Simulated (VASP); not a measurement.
# CmSb (Pm-3m) in VASP: further runs

The runs below take CmSb through single point, with PBE.

Everything below comes from runs of VASP 6.6.1. Logs are shortened: lines on timing, memory, paths and dates and some standing lists are left out, and cuts for length are marked.

## Step 1: The cell of the first run

The structure is cubic, space group Pm-3m (No. 221). The conventional cell has a = 3.891 Å, b = 3.891 Å, c = 3.891 Å, α = 90.00°, β = 90.00°, γ = 90.00°. Cm (site symmetry m-3m) has 8 Sb at 3.37 Å and 6 Cm at 3.89 Å within 4.4 Å. Sb (site symmetry m-3m) has 8 Cm at 3.37 Å and 6 Sb at 3.89 Å within 4.4 Å.

## Step 2: Single point, PBE, collinear spin

The input, INCAR:

```
SYSTEM = CmSb
ALGO = Normal
EDIFF = 1E-7
ENCUT = 520
GGA = PE
ISIF = 2
ISMEAR = 0
ISPIN = 2
LASPH = .True.
LCHARG = .True.
LELF = .True.
LMAXMIX = 6
LORBIT = 11
LREAL = .False.
LVHAR = .True.
LWAVE = .False.
MAGMOM = 7 0
NBANDS = 22
NELM = 150
PREC = Accurate
SIGMA = 0.05
```

The input, KPOINTS:

```
k-points
0
Gamma
  10 10 10
  0 0 0
```

The input, POSCAR:

```
CmSb
1.0
    3.8914845984      0.0000000000      0.0000000000
    0.0000000000      3.8914845984      0.0000000000
    0.0000000000      0.0000000000      3.8914845984
Cm Sb
1 1
Direct
    0.0000000000      0.0000000000      0.0000000000
    0.5000000000      0.5000000000      0.5000000000
```

Potentials or basis: VASP PAW PBE potentials, release 64 (Cm, Sb).

On the command line:

```
$ cat potpaw_PBE.64/Cm/POTCAR potpaw_PBE.64/Sb/POTCAR > POTCAR
$ mpirun -np 1 vasp_std > vasp.out
```

OUTCAR:

```text
SYSTEM = CmSb
   EDIFF = 1E-7
   ENCUT = 520
   GGA = PE
   ISIF = 2
   ISMEAR = 0
   ISPIN = 2
   LASPH = .True.
   LORBIT = 11
   LREAL = .False.
   NELM = 150
   PREC = Accurate

 ion  position               nearest neighbor table
   1  0.000  0.000  0.000-   2 3.37   2 3.37   2 3.37   2 3.37   2 3.37   2 3.37   2 3.37   2 3.37

   2  0.500  0.500  0.500-   1 3.37   1 3.37   1 3.37   1 3.37   1 3.37   1 3.37   1 3.37   1 3.37

  LATTYP: Found a simple cubic cell.
 ALAT       =     3.8914845984

  Lattice vectors:

 A1 = (   3.8914845984,   0.0000000000,   0.0000000000)
 A2 = (   0.0000000000,   3.8914845984,   0.0000000000)
 A3 = (   0.0000000000,   0.0000000000,   3.8914845984)

Analysis of symmetry for initial positions (statically):
=====================================================================
 Subroutine PRICEL returns:
 Original cell was already a primitive cell.

 Routine SETGRP: Setting up the symmetry group for a
 simple cubic supercell.

 Subroutine GETGRP returns: Found 48 space group operations
 (whereof 48 operations were pure point group operations)
 out of a pool of 48 trial point group operations.

The static configuration has the point symmetry O_h .

Analysis of symmetry for dynamics (positions and initial velocities):
=====================================================================
 Subroutine PRICEL returns:
 Original cell was already a primitive cell.

 Routine SETGRP: Setting up the symmetry group for a
 simple cubic supercell.

 Subroutine GETGRP returns: Found 48 space group operations
 (whereof 48 operations were pure point group operations)
 out of a pool of 48 trial point group operations.

The dynamic configuration has the point symmetry O_h .

Analysis of structural, dynamic, and magnetic symmetry:
=====================================================================
 Subroutine PRICEL returns:
 Original cell was already a primitive cell.

 Routine SETGRP: Setting up the symmetry group for a
 simple cubic supercell.

 Subroutine GETGRP returns: Found 48 space group operations
 (whereof 48 operations were pure point group operations)
 out of a pool of 48 trial point group operations.

The overall configuration has the point symmetry O_h .

 Subroutine INISYM returns: Found 48 space group operations
 (whereof 48 operations are pure point group operations),
 and found     1 'primitive' translations

----------------------------------------------------------------------------------------

                                     Primitive cell

  volume of cell :      58.9313

  direct lattice vectors                    reciprocal lattice vectors
     3.891484598  0.000000000  0.000000000     0.256971337  0.000000000  0.000000000
     0.000000000  3.891484598  0.000000000     0.000000000  0.256971337  0.000000000
     0.000000000  0.000000000  3.891484598     0.000000000  0.000000000  0.256971337

  length of vectors
     3.891484598  3.891484598  3.891484598     0.256971337  0.256971337  0.256971337

  position of ions in fractional coordinates (direct lattice)
     0.000000000  0.000000000  0.000000000
     0.500000000  0.500000000  0.500000000

  ion indices of the primitive-cell ions
   primitive index   ion index
                 1           1
                 2           2

----------------------------------------------------------------------------------------

 KPOINTS: k-points

Automatic generation of k-mesh.
 Grid dimensions read from file:
 generate k-points for:   10   10   10

 Generating k-lattice:

  Cartesian coordinates                     Fractional coordinates (reciprocal lattice)
     0.025697134  0.000000000  0.000000000     0.100000000  0.000000000  0.000000000
     0.000000000  0.025697134  0.000000000     0.000000000  0.100000000  0.000000000
     0.000000000  0.000000000  0.025697134     0.000000000  0.000000000  0.100000000

  Length of vectors
     0.025697134  0.025697134  0.025697134

  Shift w.r.t. Gamma in fractional coordinates (k-lattice)
     0.000000000  0.000000000  0.000000000

 Subroutine IBZKPT returns following result:
 ===========================================

 Found     56 irreducible k-points:

 Following reciprocal coordinates:
            Coordinates               Weight
  0.000000  0.000000  0.000000      1.000000
  0.100000  0.000000  0.000000      6.000000
  0.200000  0.000000  0.000000      6.000000
  0.300000  0.000000  0.000000      6.000000
  0.400000  0.000000  0.000000      6.000000
  0.500000  0.000000  0.000000      3.000000
[... 16 lines left out ...]
  0.200000  0.100000  0.100000     24.000000
  0.300000  0.100000  0.100000     24.000000
 [... further k-points ...]
   k-points           NKPTS =     56   k-points in BZ     NKDIM =     56   number of bands    NBANDS=     22
   number of dos      NEDOS =    301   number of ions     NIONS =      2
   total plane-waves  NPLWV =  27000
   dimension x,y,z NGX =    30 NGY =   30 NGZ =   30
   dimension x,y,z NGXF=    60 NGYF=   60 NGZF=   60
   ions per type =               1   1
   NGX,Y,Z   is equivalent  to a cutoff of  12.82, 12.82, 12.82 a.u.
   NGXF,Y,Z  is equivalent  to a cutoff of  25.63, 25.63, 25.63 a.u.
 SYSTEM =  CmSb
   PREC   = accura    normal or accurate (medium, high low for compatibility)
   ISTART =      0    job   : 0-new  1-cont  2-samecut
   ICHARG =      2    charge: 1-file 2-atom 10-const
   ISPIN  =      2    spin polarized calculation?
   LNONCOLLINEAR =      F non collinear calculations
   LSORBIT =      F    spin-orbit coupling
   LASPH  =      T    aspherical Exc in radial PAW
   ENCUT  =  520.0 eV  38.22 Ry    6.18 a.u.   7.24  7.24  7.24*2*pi/ulx,y,z
   NELM   =    150;   NELMIN=  2; NELMDL= -5     # of ELM steps
   EDIFF  = 0.1E-06   stopping-criterion for ELM
   LREAL  =      F    real-space projection
   EDIFFG = 0.1E-05   stopping-criterion for IOM
   NSW    =      0    number of steps for IOM
   IBRION =     -1    ionic relax: 0-MD 1-quasi-New 2-CG
   NFREE  =      0    steps in history (QN), initial steepest desc. (CG)
   ISIF   =      2    stress and relaxation
   ISYM   =      2    0-nonsym 1-usesym 2-fastsym
   POTIM  = 0.5000    time-step for ionic-motion
   TEBEG  =    0.0;   TEEND  =   0.0 temperature during run
   PSTRESS=    0.0 pullay stress
   NELECT =      23.0000    total number of electrons
   NUPDOWN=      -1.0000    fix difference up-down
   EMIN   =  10.00;   EMAX   =-10.00  energy-range for DOS
[... 5 lines left out ...]
     AMIX     =   0.40;   BMIX     =  1.00
     AMIX_MAG =   1.60;   BMIX_MAG =  1.00
  volume/ion in A,a.u.               =      29.47       198.84
  Fermi-wavevector in a.u.,A,eV,Ry     =   1.196379  2.260829 19.474329  1.431323
  Thomas-Fermi vector in A             =   2.332321
   LORBIT       =     11    0 simple, 1 ext, 2 COOP (PROOUT), +10 PAW based schemes
   GGA     = PE    functional components
   LHFCALC =     F    Hartree Fock is set to
   AEXX    =    0.0000 exact exchange contribution
   IVDW    =     0    specifies the selected vdW correction
   LEPSILON=     F    determine dielectric tensor
   LRPA    =     F    only Hartree local field effects (RPA)
 spin polarized calculation
 Gauss-broadening in eV      SIGMA  =   0.05
  energy-cutoff  :      520.00
  volume of cell :       58.93
 maximum number of plane-waves:      1622
 NGX is ok and might be reduce to    30
   NGX = 15   NGY = 15   NGZ = 15

 number of electron      23.0000001 magnetization       7.0169575

 Free energy of the ion-electron system (eV)
  ---------------------------------------------------
  ext. energy  EPLUGINS =         0.00000000
  ---------------------------------------------------
  free energy    TOTEN  =       -23.31062795 eV

  energy without entropy =      -23.30860470  energy(sigma->0) =      -23.30961633

 E-fermi :   8.6543     XC(G=0): -10.4342

 val. band max:        8.6329717195   @ k =   0.2000   0.1000   0.0000
 cond. band min:       8.6571139384   @ k =   0.4000   0.4000   0.0000
 fundamental gap:      0.0241422189
 Fermi energy:         8.6543264318

 spin component 1

 k-point     1 :       0.0000    0.0000    0.0000
  band No.  band energies     occupation
      1     -43.5214      1.00000
      2     -13.2605      1.00000
      3     -13.2605      1.00000
      4     -13.2605      1.00000
      5      -1.6593      1.00000
      6       5.6851      1.00000
[... 14 lines left out ...]
     21      12.2444      0.00000
     22      17.7056      0.00000
[... 552 lines left out ...]
  band No.  band energies     occupation
      1     -43.5171      1.00000
      2     -13.4497      1.00000
      3     -13.2685      1.00000
      4     -13.2642      1.00000
      5      -0.6216      1.00000
      6       4.8106      1.00000
[... 14 lines left out ...]
     21      14.9946      0.00000
     22      15.6081      0.00000

 [... further k-points ...]

 spin component 2

 k-point     1 :       0.0000    0.0000    0.0000
  band No.  band energies     occupation
      1     -39.8194      1.00000
      2     -10.5265      1.00000
      3     -10.5265      1.00000
      4     -10.5265      1.00000
      5      -1.6141      1.00000
      6       8.5259      0.99986
[... 14 lines left out ...]
     21      13.5362      0.00000
     22      18.1860      0.00000
[... 552 lines left out ...]
  band No.  band energies     occupation
      1     -39.8138      1.00000
      2     -10.7726      1.00000
      3     -10.5351      1.00000
      4     -10.5274      1.00000
      5      -0.5896      1.00000
      6       5.3127      1.00000
[... 14 lines left out ...]
     21      15.7766      0.00000
     22      16.0902      0.00000

 [... further k-points ...]

------------------------ aborting loop because EDIFF is reached ----------------------------------------

  FORCE on cell =-STRESS in cart. coord.  units (eV):
  Direction    XX          YY          ZZ          XY          YZ          ZX
  --------------------------------------------------------------------------------------
  -------------------------------------------------------------------------------------
  Total       -0.9670130     -0.9670130     -0.9670130     -0.0000000     -0.0000000      0.0000000
  in kB      -26.2903840    -26.2903840    -26.2903840     -0.0000000     -0.0000000      0.0000000
  external PRESSURE =     -26.2903840 kB  Pullay stress =       0.0000000 kB

 VOLUME and BASIS-vectors are now :
 -----------------------------------------------------------------------------
  energy-cutoff  :      520.00
  volume of cell :       58.93
      direct lattice vectors                 reciprocal lattice vectors
     3.891484598  0.000000000  0.000000000     0.256971337  0.000000000  0.000000000
     0.000000000  3.891484598  0.000000000     0.000000000  0.256971337  0.000000000
     0.000000000  0.000000000  3.891484598     0.000000000  0.000000000  0.256971337

 POSITION                                       TOTAL-FORCE (eV/Angst)
 -----------------------------------------------------------------------------------
      0.00000      0.00000      0.00000         0.000000      0.000000      0.000000
      1.94574      1.94574      1.94574         0.000000      0.000000      0.000000
 -----------------------------------------------------------------------------------
    total drift:                                0.000000     -0.000000     -0.000000

  FREE ENERGIE OF THE ION-ELECTRON SYSTEM (eV)
  ---------------------------------------------------
  free  energy   TOTEN  =       -23.3106279512 eV

  energy  without entropy=      -23.3086046992  energy(sigma->0) =      -23.30961633

 total charge

# of ion       s       p       d       f       tot
--------------------------------------------------
    1        2.166   6.233   0.648   7.056  16.102
    2        1.140   1.315   0.020   0.000   2.475
--------------------------------------------------
tot          3.305   7.548   0.668   7.056  18.577

 magnetization (x)

# of ion       s       p       d       f       tot
--------------------------------------------------
    1        0.042  -0.106   0.215   6.610   6.761
    2       -0.002  -0.113   0.005   0.000  -0.110
--------------------------------------------------
tot          0.040  -0.219   0.220   6.610   6.652
```

Run time: 2.4 min. Hardware: 1 thread of Intel Xeon 6975P-C (Granite Rapids), shared host; peak memory 0.29 GiB.

What came out:

```
Free energy                                           : -23.3106 eV
Pressure                                              : -2.6 GPa
Band gap on the k mesh                                : zero (filled and empty bands overlap)
Net moment                                            : 7.02 μB per cell
Site moments                                          : Cm +6.76; Sb -0.11 μB
Valence electrons inside the program's atomic spheres : Cm 16.10; Sb 2.48
```

Caveat: the magnetic or orbital state may not be the lowest; spin-orbit coupling is left out, which moves the levels of the heavy elements.

## Step 3: Single point, PBE, collinear spin (30.24 Å³/atom)

This run uses another cell than the first one, of 30.24 Å³/atom.

The input, INCAR:

```
SYSTEM = CmSb
ALGO = Normal
EDIFF = 1E-6
ENCUT = 520
GGA = PE
ISIF = 2
ISMEAR = 0
ISPIN = 2
LASPH = .True.
LCHARG = .False.
LMAXMIX = 6
LORBIT = 11
LREAL = .False.
LWAVE = .False.
MAGMOM = 7.51 0
NBANDS = 22
NELM = 150
PREC = Accurate
SIGMA = 0.05
```

KPOINTS is that of step 2.

The input, POSCAR:

```
CmSb
1.0
    3.9253888498      0.0000000000      0.0000000000
    0.0000000000      3.9253888498      0.0000000000
    0.0000000000      0.0000000000      3.9253888498
Cm Sb
1 1
Direct
    0.0000000000      0.0000000000      0.0000000000
    0.5000000000      0.5000000000      0.5000000000
```

Potentials or basis: VASP PAW PBE potentials, release 64 (Cm, Sb).

On the command line:

```
$ cat potpaw_PBE.64/Cm/POTCAR potpaw_PBE.64/Sb/POTCAR > POTCAR
$ mpirun -np 1 vasp_std > vasp.out
```

It took 2.8 min on 1 thread of Intel Xeon 6975P-C (Granite Rapids), shared host; peak memory 0.3 GiB.

The run converged. Its results:

| Item | Value |
| --- | --- |
| Free energy | -23.2799 eV |
| Pressure | -3.9 GPa |
| Band gap on the k mesh | zero (filled and empty bands overlap) |
| Net moment | 7.01 μB per cell |
| Site moments | Cm +6.76; Sb -0.11 μB |
| Valence electrons inside the program's atomic spheres | Cm 16.08; Sb 2.46 |

Levels at points of the mesh, in eV from the Fermi level:
Spin up:
```csv
k point,band 11,band 12,band 13,band 14,band 15,band 16,band 17,band 18,band 19,band 20
"(0.00, 0.00, 0.00)",-2.96,-2.80,-0.87,-0.87,0.86,0.86,0.86,1.67,3.50,3.50
"(0.50, 0.00, 0.00)",-2.83,-2.81,-2.81,-0.70,-0.70,-0.17,3.77,4.51,5.33,5.45
"(0.50, 0.50, 0.00)",-2.82,-2.80,-2.13,-2.13,-1.46,1.76,1.76,2.05,2.60,4.87
"(0.50, 0.50, 0.50)",-2.96,-2.85,-2.85,-2.85,-2.61,3.53,3.53,3.53,4.89,5.33
```
Spin down:
```tsv
k point	band 6	band 7	band 8	band 9	band 10	band 11
(0.00, 0.00, 0.00)	-0.15	-0.15	-0.15	0.26	0.26	0.88
(0.50, 0.00, 0.00)	-4.76	-0.39	-0.39	0.59	0.77	0.87
(0.50, 0.50, 0.00)	-2.41	-2.41	-0.39	0.05	0.81	0.81
(0.50, 0.50, 0.50)	-3.37	-3.37	-3.37	0.86	0.86	0.86
```

Caveat: the magnetic or orbital state may not be the lowest; the cell stands under tension; spin-orbit coupling is left out, which moves the levels of the heavy elements.

The gap in the log of VASP goes by the Fermi energy; the results here count the filled bands.